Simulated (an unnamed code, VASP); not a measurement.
## AlGa3N4 in VASP and in the unnamed code

```
Al Ga N
1.0
     0.00000   -4.46534    0.00000
     0.00000    0.00000   -4.46534
    13.43069    0.00000    0.00000
Al Ga N
2 6 8
Direct
  0.00000 0.00000 0.54117
  0.00000 0.00000 0.20869
  0.50000 0.00000 0.04246
  0.50000 0.00000 0.37493
  0.00000 0.50000 0.04246
  0.00000 0.50000 0.37493
  0.50000 0.50000 0.54117
  0.50000 0.50000 0.20869
  0.24465 0.75535 0.12735
  0.24465 0.75535 0.45983
  0.75535 0.24465 0.12735
  0.75535 0.24465 0.45983
  0.24465 0.24465 0.62251
  0.24465 0.24465 0.29003
  0.75535 0.75535 0.62251
  0.75535 0.75535 0.29003
```

Alike in both runs: task single point; functional r2SCAN; k mesh 5 × 5 × 3; occupations gaussian, width 0.05 eV; no spin polarisation.

```csv
,VASP,unnamed code
version,VASP 6.6.1,unnamed code
potentials or method,"VASP PAW PBE potentials, release 64 (Al, Ga_d, N)","scalar-relativistic, plane waves, PAW"
plane-wave cutoff (eV),520,500
valence electrons in the cell,124,124
```

The unnamed code gave:

```
gap on the k mesh at the Fermi level (eV)                     : 0.06
least direct gap on the mesh (eV)                             : 0.09
pressure (GPa)                                                : -1.0
traceless stress, the component that is largest in VASP (GPa) : 1.72
rms of the force components (eV/Å)                            : 0.579
```

What did VASP give for the same quantities?

gap on the k mesh at the Fermi level (eV): 0.05; least direct gap on the mesh (eV): 0.09; pressure (GPa): -0.7; traceless stress, the component that is largest in VASP (GPa): 1.88; rms of the force components (eV/Å): 0.583.

VASP's potentials were made for PBE, not for r2SCAN. Atom by atom the forces differ by 0.040 eV/Å (rms over components). With one functional, cell and mesh, what is left measures potentials, basis and numerics.

Time and hardware:

|  | VASP | unnamed code |
| --- | --- | --- |
| wall time | not given | 55 s |
| run on | 1 core | 2 threads |
| processor | AMD EPYC 9R45 (Zen 5) | Intel Xeon Platinum 8259CL (Skylake/Cascade Lake) |
| launch command | `mpirun -np 1 vasp_std > vasp.out` | `dft run input.yaml --threads 2 --pin off --max-ram 5120MiB --backend cpu --events-out ev --progress --plain --runs-dir out` |

Each run was timed once on a shared host, so it is rough. A run may also have computed things that aren't shown. The unnamed code was a development build. These times show the scale of the cost.
